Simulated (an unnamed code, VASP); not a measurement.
One calculation of AlAs, two programs

```
CELL_PARAMETERS angstrom
0.00000 2.83228 2.83228
2.83228 0.00000 2.83228
2.83228 2.83228 0.00000
ATOMIC_POSITIONS crystal
Al 0.00000 0.00000 0.00000
As 0.75000 0.75000 0.75000
```

Alike in both runs: functional PBE; dispersion D3(BJ); k mesh 6 × 6 × 6; no spin polarisation.

The unnamed code relaxed the structure, and its values are those at the end. VASP's run is a single point on that final structure, the one shown.

|  | VASP | unnamed code |
| --- | --- | --- |
| version | VASP 6.6.1 | unnamed code |
| potentials or method | VASP PAW PBE potentials, release 64 (Al, As), cutoff 500 eV | plane waves, PAW |
| occupations | gaussian, width 0.01 eV | fixed |
| valence electrons in the cell | 8 | 18 |

```tsv
	VASP	unnamed code	unnamed code less VASP
pressure (GPa)	0.2	0.0	-0.19
```

VASP's potentials hold 8 valence electrons a cell and the unnamed code's 18, so a difference there can come from the potentials and not from the codes.
